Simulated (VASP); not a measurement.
Here is a VASP 6.6.1 calculation.

File POSCAR:

```
Ag
1.0
    0.0000000000      2.2073130000      2.2073130000
    2.2073130000      0.0000000000      2.2073130000
    2.2073130000      2.2073130000      0.0000000000
Ag
1
Direct
    0.0000000000      0.0000000000      0.0000000000
```

File INCAR.step1:

```
SYSTEM = Ag
PREC = Accurate
ENCUT = 500
ISMEAR = 1
SIGMA = 0.0127
LREAL = .FALSE.
LASPH = .TRUE.
NELM = 120
GGA = PE
ALGO = Normal
EDIFF = 1E-5
LWAVE = .TRUE.
LCHARG = .FALSE.
GGA_COMPAT = .FALSE.
IBRION = 2
EDIFFG = -0.01
NELMIN = 4
NSW = 100
```

Contents of INCAR.step2:

```
SYSTEM = Ag
PREC = Accurate
ENCUT = 500
EDIFF = 1E-7
ISMEAR = 1
SIGMA = 0.0127
LREAL = .FALSE.
LASPH = .TRUE.
NELM = 120
ALGO = Normal
ISIF = 2
LWAVE = .FALSE.
LCHARG = .FALSE.
METAGGA = R2SCAN
LMIXTAU = .TRUE.
IBRION = 2
NSW = 100
EDIFFG = -0.01
ISTART = 1
GGA_COMPAT = .FALSE.
NELMIN = 4
```

Contents of KPOINTS:

```
regular mesh
0
G
  10 10 10
  0 0 0
```

Potentials or basis: VASP PAW PBE potentials, release 64 (Ag).

The run is started by

```bash
$ cat potpaw_PBE.64/Ag/POTCAR > POTCAR
$ cp INCAR.step1 INCAR
$ mpirun -np 1 vasp_std > vasp.out
$ cp INCAR.step2 INCAR
$ mpirun -np 1 vasp_std > vasp.out
```

Question: Predict the band gap on the k mesh.

Answer: Zero (an odd number of electrons rules out a gap without spin polarisation).

Final structure:
```
Ag
1.0
     0.00000    2.20731    2.20731
     2.20731    0.00000    2.20731
     2.20731    2.20731    0.00000
Ag
1
Direct
  0.00000 0.00000 0.00000
```

Timing: the r2SCAN relaxation behind this took 33 s of wall time on one MPI rank of Intel Xeon (Emerald Rapids). The host was shared with other jobs.
